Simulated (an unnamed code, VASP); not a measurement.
**GaCo in VASP and in the unnamed code**

```xyz
2
Lattice="2.6473 0.0000 0.0000 -1.3237 2.2926 0.0000 0.0000 0.0000 4.8232" Properties=species:S:1:pos:R:3 pbc="T T T"
Ga    0.0000    0.0000    0.0000
Co    0.0000    0.0000    2.4116
```

Alike in both runs: functional PBE; k mesh 24 × 24 × 12; occupations gaussian, width 0.1 eV; collinear spin.

The unnamed code relaxed the structure, and its values are those at the end. VASP's run is a single point on that final structure, the one shown.

```csv
,VASP,unnamed code
version,VASP 6.6.1,unnamed code
potentials or method,"VASP PAW PBE potentials, release 64 (Ga_d, Co)","scalar-relativistic, plane waves, PAW"
plane-wave cutoff (eV),520,420
valence electrons in the cell,22,30
```

|  | VASP | unnamed code | unnamed code less VASP |
| --- | --- | --- | --- |
| gap on the k mesh at the Fermi level (eV) | none | none | - |
| pressure (GPa) | 0.1 | 0.0 | -0.05 |
| net moment per atom (μB) | 0.69 | 0.70 | +0.009 |
| size of the moment on the site where the two differ most (μB) | 1.44 | 1.47 | +0.032 |

Site moments also hang on the region over which each program counts them. A gap of «none» marks a metal or a gap that the smearing closes. The functional is the same, so the differences come from potentials, cutoffs and numerics. VASP's potentials hold 22 valence electrons a cell and the unnamed code's 30, so a difference there can come from the potentials and not from the codes.

Run times:

|  | VASP | unnamed code |
| --- | --- | --- |
| wall time | not given | 147 s |
| run on | 1 core | 1 thread |
| processor | Intel Xeon 8259CL | Arm Neoverse V2 |
| launch command | `mpirun -np 1 vasp_std > vasp.out` | `dft run input.yaml --threads 1 --pin off --max-ram 2560MiB --backend cpu --events-out ev --progress --plain --runs-dir out` |

Each time is that of a single run on a shared host, so it is rough. The unnamed code's time covers its whole relaxation, of 5 steps. The unnamed code was a development build.
